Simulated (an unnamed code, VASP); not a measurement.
## One calculation of InAgTe2, two programs

```
In Ag Te
1.0
    -3.29015    3.29015    6.48702
     3.29015   -3.29015    6.48702
     3.29015    3.29015   -6.48702
In Ag Te
2 2 4
Direct
  0.50000 0.50000 0.00000
  0.25000 0.75000 0.50000
  0.00000 0.00000 0.00000
  0.75000 0.25000 0.50000
  0.37500 0.37196 0.49696
  0.62804 0.12500 0.00304
  0.87500 0.87804 0.50304
  0.12196 0.62500 0.99696
```

Alike in both runs: task single point; functional r2SCAN; k mesh 4 × 4 × 4; occupations fermi-dirac, width 0.02 eV; no spin polarisation.

```csv
,VASP,unnamed code
version,VASP 6.6.1,unnamed code
potentials or method,"VASP PAW PBE potentials, release 64 (In_d, Ag, Te)","plane waves, PAW"
plane-wave cutoff (eV),550,500
valence electrons in the cell,72,128
```

|  | VASP | unnamed code | unnamed code less VASP |
| --- | --- | --- | --- |
| pressure (GPa) | -1.2 | -1.2 | +0.06 |
| rms of the force components (eV/Å) | 0.015 | 0.022 | +0.0075 |

VASP's potentials were made for PBE, not for r2SCAN. Atom by atom the forces differ by 0.008 eV/Å (rms over components). VASP's potentials hold 72 valence electrons a cell and the unnamed code's 128, so a difference there can come from the potentials and not from the codes.

Neither program's run includes spin-orbit coupling.

Run times:

- unnamed code: 28 s of wall time on 2 threads of an Arm Neoverse V1, started by `dft run input.yaml --threads 2 --pin off --max-ram 3686MiB --backend cpu --events-out ev --progress --plain --runs-dir out`.

Each time is that of a single run on a host shared with other jobs, which can slow it. A run may also have computed things that aren't shown. The unnamed code was a development build. These times show the scale of the cost.
